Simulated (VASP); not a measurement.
# LiSnAs (P1) in VASP: notebook

LiSnAs is run at these levels: PBE, r2SCAN; tasks: single point.

All numbers are computed with VASP 6.6.1; they aren't measurements. Logs are shortened: lines on timing, memory, paths and dates and some standing lists are left out, and cuts for length are marked.

### 1 The cell of the first run

The typed cell holds 3 atoms: a = 4.491 Å, b = 4.507 Å, c = 4.470 Å, α = 59.67°, β = 60.26°, γ = 59.43°.

### 2 Single point, PBE

Input file INCAR:

```
PREC     = Accurate       # precision mode
ENCUT    = 520            # plane-wave cutoff, eV
EDIFF    = 1E-6           # SCF threshold, eV
ISMEAR   = -1             # smearing method
SIGMA    = 0.1            # smearing width, eV
LREAL    = False          # projectors in reciprocal space
LASPH    = True           # aspherical terms in the spheres
NELM     = 100            # most SCF steps
ALGO     = Normal         # electronic algorithm
ISIF     = 2              # what is computed and relaxed
LWAVE    = False          # write WAVECAR
LCHARG   = False          # write CHGCAR
GGA      = PE             # functional
NBANDS   = 18             # bands
```

Input file KPOINTS:

```
Automatic mesh
0
Gamma
  5 5 5
  0.5 0.5 0.5
```

Input file POSCAR:

```
LiSnAs
1.0
    0.0066780900      3.1487915100      3.2017258200
    3.1771290700      0.0123119700      3.1960919400
    3.1773969200      3.1434264800      0.0120441200
Sn As Li
1 1 1
Direct
    0.9354180000      0.9578960000      0.0787440000
    0.7843830000      0.7642710000      0.7367060000
    0.4238710000      0.4326990000      0.6192420000
```

Potentials or basis: VASP PAW PBE potentials, release 64 (Sn_d, As, Li_sv).

Command:

```sh
> cat potpaw_PBE.64/Sn_d/POTCAR potpaw_PBE.64/As/POTCAR potpaw_PBE.64/Li_sv/POTCAR > POTCAR
> mpirun -np 1 vasp_std > vasp.out
```

OUTCAR:

```text
PREC = Accurate
   ENCUT = 520
   EDIFF = 1E-6
   ISMEAR = -1
   LREAL = False
   LASPH = True
   NELM = 100
   ISIF = 2
   GGA = PE

 ion  position               nearest neighbor table
   1  0.935  0.958  0.079-   2 2.43   2 2.56   2 2.99   3 3.05   3 3.08   3 3.13   2 3.13
   2  0.784  0.764  0.737-   3 2.38   1 2.43   3 2.50   1 2.56   1 2.99   1 3.13
   3  0.424  0.433  0.619-   2 2.38   2 2.50   1 3.05   1 3.08   1 3.13

  LATTYP: Found a triclinic cell.
 ALAT       =     7.7980733114
 B/A-ratio  =     0.5767457364
 C/A-ratio  =     0.8053187617
 COS(alpha) =     0.0024095509
 COS(beta)  =     0.4063355378
 COS(gamma) =     0.8678109969

  Lattice vectors:

 A1 = (   3.1640407400,  -3.1541565400,  -6.3914075200)
 A2 = (   3.1707188300,  -0.0053650300,  -3.1896817000)
 A3 = (  -0.0069459400,  -6.2799060200,  -0.0176780000)

Analysis of symmetry for initial positions (statically):
=====================================================================
 Subroutine PRICEL returns:
 Original cell was already a primitive cell.

 Routine SETGRP: Setting up the symmetry group for a
 triclinic supercell.

 Subroutine GETGRP returns: Found  1 space group operations
 (whereof  1 operations were pure point group operations)
 out of a pool of  2 trial point group operations.

The static configuration has the point symmetry C_1 .

Analysis of symmetry for dynamics (positions and initial velocities):
=====================================================================
 Subroutine PRICEL returns:
 Original cell was already a primitive cell.

 Routine SETGRP: Setting up the symmetry group for a
 triclinic supercell.

 Subroutine GETGRP returns: Found  1 space group operations
 (whereof  1 operations were pure point group operations)
 out of a pool of  2 trial point group operations.

The dynamic configuration has the point symmetry C_1 .

 Subroutine INISYM returns: Found  1 space group operations
 (whereof  1 operations are pure point group operations),
 and found     1 'primitive' translations

----------------------------------------------------------------------------------------

                                     Primitive cell

  volume of cell :      63.6398

  direct lattice vectors                    reciprocal lattice vectors
[... 85 lines left out ...]
   LSORBIT =      F    spin-orbit coupling
   LASPH  =      T    aspherical Exc in radial PAW
   ENCUT  =  520.0 eV  38.22 Ry    6.18 a.u.   8.35  8.38  8.31*2*pi/ulx,y,z
   NELM   =    100;   NELMIN=  2; NELMDL= -5     # of ELM steps
   EDIFF  = 0.1E-05   stopping-criterion for ELM
   LREAL  =      F    real-space projection
   EDIFFG = 0.1E-04   stopping-criterion for IOM
   NSW    =      0    number of steps for IOM
   IBRION =     -1    ionic relax: 0-MD 1-quasi-New 2-CG
   NFREE  =      0    steps in history (QN), initial steepest desc. (CG)
   ISIF   =      2    stress and relaxation
   ISYM   =      2    0-nonsym 1-usesym 2-fastsym
   POTIM  = 0.5000    time-step for ionic-motion
   TEBEG  =    0.0;   TEEND  =   0.0 temperature during run
   PSTRESS=    0.0 pullay stress
   NELECT =      22.0000    total number of electrons
   NUPDOWN=      -1.0000    fix difference up-down
   EMIN   =  10.00;   EMAX   =-10.00  energy-range for DOS
   EFERMI =   0.00;   METHOD = LEGACY
   ISMEAR =    -1;   SIGMA  =   0.10  broadening in eV -4-tet -1-fermi 0-gaus
   EFERMI_NEDOS =   21; number of points for ismear=-14 and -15
   IALGO  =     38    algorithm
   IMIX   =      4    mixing-type and parameters
     AMIX     =   0.40;   BMIX     =  1.00
     AMIX_MAG =   1.60;   BMIX_MAG =  1.00
  volume/ion in A,a.u.               =      21.21       143.15
  Fermi-wavevector in a.u.,A,eV,Ry     =   1.148963  2.171226 17.961274  1.320116
  Thomas-Fermi vector in A             =   2.285635
   LORBIT       =      0    0 simple, 1 ext, 2 COOP (PROOUT), +10 PAW based schemes
   GGA     = PE    functional components
   LHFCALC =     F    Hartree Fock is set to
   AEXX    =    0.0000 exact exchange contribution
   IVDW    =     0    specifies the selected vdW correction
   LEPSILON=     F    determine dielectric tensor
   LRPA    =     F    only Hartree local field effects (RPA)
 non-spin polarized calculation
  energy-cutoff  :      520.00
  volume of cell :       63.64
 maximum number of plane-waves:      1727
 NGX is ok and might be reduce to    36
   NGX = 17   NGY = 17   NGZ = 17

 number of electron      22.0000003 magnetization

 Free energy of the ion-electron system (eV)
  ---------------------------------------------------
  ext. energy  EPLUGINS =         0.00000000
  ---------------------------------------------------
  free energy    TOTEN  =       -10.12831771 eV

  energy without entropy =      -10.10154738  energy(sigma->0) =      -10.11493255

 E-fermi :   5.8971     XC(G=0):  -9.4354

 val. band max:        5.8068738269   @ k =   0.1000   0.3000   0.3000
 cond. band min:       5.9199595918   @ k =  -0.1000   0.3000   0.3000
 fundamental gap:      0.1130857649
 Fermi energy:         5.8970989705

 k-point     1 :       0.1000    0.1000    0.1000
  band No.  band energies     occupation
      1     -40.9629      2.00000
      2     -16.0459      2.00000
      3     -16.0133      2.00000
      4     -15.9596      2.00000
      5     -15.9577      2.00000
      6     -15.9524      2.00000
[... 481 lines left out ...]
      5     -15.9560      2.00000
      6     -15.9470      2.00000
[... 10 lines left out ...]
     17      12.8780      0.00000
     18      14.5532      0.00000

 [... further k-points ...]

------------------------ aborting loop because EDIFF is reached ----------------------------------------

  FORCE on cell =-STRESS in cart. coord.  units (eV):
  Direction    XX          YY          ZZ          XY          YZ          ZX
  --------------------------------------------------------------------------------------
  -------------------------------------------------------------------------------------
  Total        6.1378206      6.1105179      4.0593064      3.4009198     -0.2468017     -0.1619717
  in kB      154.5239973    153.8366322    102.1959243     85.6205736     -6.2134093     -4.0777533
  external PRESSURE =     136.8521846 kB  Pullay stress =       0.0000000 kB

 VOLUME and BASIS-vectors are now :
 -----------------------------------------------------------------------------
  energy-cutoff  :      520.00
  volume of cell :       63.64
      direct lattice vectors                 reciprocal lattice vectors
     0.006678090  3.148791510  3.201725820    -0.157865534  0.158972628  0.156316502
     3.177129070  0.012311970  3.196091940     0.157550221 -0.159853937  0.156882448
     3.177396920  3.143426480  0.012044120     0.157517888  0.159506341 -0.157197761

 POSITION                                       TOTAL-FORCE (eV/Angst)
 -----------------------------------------------------------------------------------
      3.29981      3.20476      6.05742        -0.774982     -0.823579      1.558331
      4.77423      4.79505      4.96293         0.940762      0.614648     -2.057356
      3.34515      3.28655      2.74752        -0.165779      0.208930      0.499025
 -----------------------------------------------------------------------------------
    total drift:                                0.000305      0.000051     -0.000220

  FREE ENERGIE OF THE ION-ELECTRON SYSTEM (eV)
  ---------------------------------------------------
  free  energy   TOTEN  =       -10.1283177141 eV

  energy  without entropy=      -10.1015473786  energy(sigma->0) =      -10.11493255
```

OSZICAR:

```text
N       E                     dE             d eps       ncg     rms          rms(c)
DAV:   1     0.142698182910E+03    0.14270E+03   -0.99044E+03  2276   0.149E+03
DAV:   2     0.516044004966E+01   -0.13754E+03   -0.13412E+03  2372   0.347E+02
DAV:   3    -0.897851959042E+01   -0.14139E+02   -0.13990E+02  3324   0.942E+01
DAV:   4    -0.104015250452E+02   -0.14230E+01   -0.14166E+01  3676   0.207E+01
DAV:   5    -0.104419260814E+02   -0.40401E-01   -0.40369E-01  3086   0.344E+00    0.401E+00
DAV:   6    -0.101623293402E+02    0.27960E+00   -0.63658E-01  3614   0.536E+00    0.238E+00
DAV:   7    -0.101307591043E+02    0.31570E-01   -0.16794E-01  2904   0.205E+00    0.736E-01
DAV:   8    -0.101283842307E+02    0.23749E-02   -0.14644E-02  2924   0.916E-01    0.184E-01
DAV:   9    -0.101283221922E+02    0.62039E-04   -0.14374E-03  2984   0.265E-01    0.891E-02
DAV:  10    -0.101283171084E+02    0.50838E-05   -0.16492E-04  2818   0.988E-02    0.393E-02
DAV:  11    -0.101283171680E+02   -0.59574E-07   -0.33386E-05  3466   0.436E-02    0.132E-02
DAV:  12    -0.101283177141E+02   -0.54606E-06   -0.54729E-06  2908   0.195E-02
   1 F= -.10128318E+02 E0= -.10114933E+02  d E =-.267703E-01
```

Run time: 36 s. Hardware: 1 thread of Intel Xeon 6975P-C (Granite Rapids), shared host; peak memory 0.25 GiB.

Results:

- Free energy: -10.1283 eV
- Largest force: 2.344 eV/Å
- Band gap on the k mesh: zero (bands 11 and 12 overlap by 1.10 eV)

Forces in eV/Å, atoms in the order of the input:
```
Sn  -0.775 -0.824  1.558
As   0.941  0.615 -2.057
Li  -0.166  0.209  0.499
```

Caveat: the cutoff is under 1.25 times the usual one of these potentials, so pressure, stress and relaxed cells hold a basis-set (Pulay) error; spin-orbit coupling is left out, which moves the levels of the heavy elements; forces of over 1 eV/Å act on the atoms, so gaps and moduli don't describe the material at rest.

### 3 Single point, r2SCAN

POSCAR is that of step 2.

Input file INCAR.step1:

```
PREC = Accurate
ENCUT = 520
ISMEAR = -1
SIGMA = 0.1
LREAL = F
LASPH = T
NELM = 100
NBANDS = 18
GGA = PE
ALGO = Normal
EDIFF = 1E-4
LWAVE = T
LCHARG = F
```

Input file INCAR.step2:

```
PREC = Accurate
ENCUT = 520
EDIFF = 1E-6
ISMEAR = -1
SIGMA = 0.1
LREAL = F
LASPH = T
NELM = 100
ALGO = Normal
ISIF = 2
LWAVE = F
LCHARG = F
METAGGA = R2SCAN
LMIXTAU = T
NBANDS = 18
ISTART = 1
```

KPOINTS is that of step 2.

Potentials or basis: VASP PAW PBE potentials, release 64 (Sn_d, As, Li_sv).

Command:

```sh
> cat potpaw_PBE.64/Sn_d/POTCAR potpaw_PBE.64/As/POTCAR potpaw_PBE.64/Li_sv/POTCAR > POTCAR
> cp INCAR.step1 INCAR
> mpirun -np 1 vasp_std > vasp.out
> cp INCAR.step2 INCAR
> mpirun -np 1 vasp_std > vasp.out
```

Run time: 2.6 min. Hardware: 1 thread of Intel Xeon 6975P-C (Granite Rapids), shared host; peak memory 0.26 GiB.

It converged, with:

```
Free energy            : -41.5796 eV
Largest force          : 2.217 eV/Å
Band gap on the k mesh : zero (bands 11 and 12 overlap by 1.15 eV)
```

Forces in eV/Å, atoms in the order of the input:
```
Sn  -0.742 -0.807  1.428
As   0.912  0.565 -1.939
Li  -0.170  0.241  0.511
```

Levels at points of the mesh, in eV from the Fermi level:
| k point | band 7 | band 8 | band 9 | band 10 | band 11 | band 12 | band 13 | band 14 | band 15 | band 16 |
| --- | --- | --- | --- | --- | --- | --- | --- | --- | --- | --- |
| (0.50, 0.50, 0.50) | -12.52 | -9.05 | -3.62 | -2.87 | -1.58 | 0.50 | 2.83 | 4.56 | 5.98 | 6.65 |

Caveat: the cutoff is under 1.25 times the usual one of these potentials, so pressure, stress and relaxed cells hold a basis-set (Pulay) error; the PAW data sets were made with another functional, which shifts forces and pressure a little; spin-orbit coupling is left out, which moves the levels of the heavy elements.

### 4 Single point, PBE, collinear spin

Input file INCAR:

```
SYSTEM = LiSnAs
  PREC = Accurate
  ENCUT = 520
  EDIFF = 1E-6
  ISMEAR = -1
  SIGMA = 0.1
  LREAL = .FALSE.
  LASPH = .TRUE.
  NELM = 150
  ALGO = Normal
  ISIF = 2
  LWAVE = .FALSE.
  LCHARG = .TRUE.
  ISPIN = 2
  MAGMOM = 0.2 0.2 0.2
  LORBIT = 11
  GGA = PE
  LELF = .TRUE.
  LVHAR = .TRUE.
  NBANDS = 22
```

KPOINTS is that of step 3.

POSCAR is that of step 3.

Command:

```sh
> cat potpaw_PBE.64/Sn_d/POTCAR potpaw_PBE.64/As/POTCAR potpaw_PBE.64/Li_sv/POTCAR > POTCAR
> mpirun -np 1 vasp_std > vasp.out
```

Run time: 87 s. Hardware: 1 thread of Intel Xeon 6975P-C (Granite Rapids), shared host; peak memory 0.33 GiB.

The run converged. Its results:

```
Free energy                                           : -10.1283 eV
Largest force                                         : 2.344 eV/Å
Band gap on the k mesh                                : zero (filled and empty bands overlap)
Net moment                                            : 0.00 μB per cell
Valence electrons inside the program's atomic spheres : Sn 12.37; As 2.87; Li 2.09
```

Forces in eV/Å, atoms in the order of the input:
```
Sn  -0.775 -0.824  1.558
As   0.941  0.615 -2.057
Li  -0.166  0.209  0.499
```

Levels at points of the mesh, in eV from the Fermi level:
Spin up:
```csv
k point,band 8,band 9,band 10,band 11,band 12,band 13,band 14,band 15
"(0.50, 0.50, 0.50)",-8.60,-3.30,-2.59,-1.59,0.57,2.60,4.23,5.50
```
Spin down:
```
           k point  band 9  band 10  band 11  band 12  band 13  band 14
(0.50, 0.50, 0.50)   -3.30    -2.59    -1.59     0.57     2.60     4.23
```

Caveat: the cutoff is under 1.25 times the usual one of these potentials, so pressure, stress and relaxed cells hold a basis-set (Pulay) error; spin-orbit coupling is left out, which moves the levels of the heavy elements; forces of over 1 eV/Å act on the atoms, so gaps and moduli don't describe the material at rest.

### 5 The runs side by side

```csv
level,spin,gap on the mesh (eV),largest force (eV/Å)
PBE,off,none,2.34
r2SCAN,off,none,2.22
PBE,collinear,none,2.34
```

Alike in all rows: task single point; potentials or basis VASP PAW PBE potentials, release 64 (Sn_d, As, Li_sv); cell as given; k mesh 5 × 5 × 5, shifted; cutoff (eV) 520; smearing fermi-dirac 0.1 eV.

Caveats: the cutoff is under 1.25 times the usual one of these potentials, so pressure, stress and relaxed cells hold a basis-set (Pulay) error; spin-orbit coupling is left out, which moves the levels of the heavy elements; forces of over 1 eV/Å act on the atoms, so gaps and moduli don't describe the material at rest (at least some runs); the PAW data sets were made with another functional, which shifts forces and pressure a little (at least some runs).

Total energies depend on the potentials used, so only differences within one code and one set of settings carry meaning.

The gap in the log of VASP goes by the Fermi energy; the results here count the filled bands.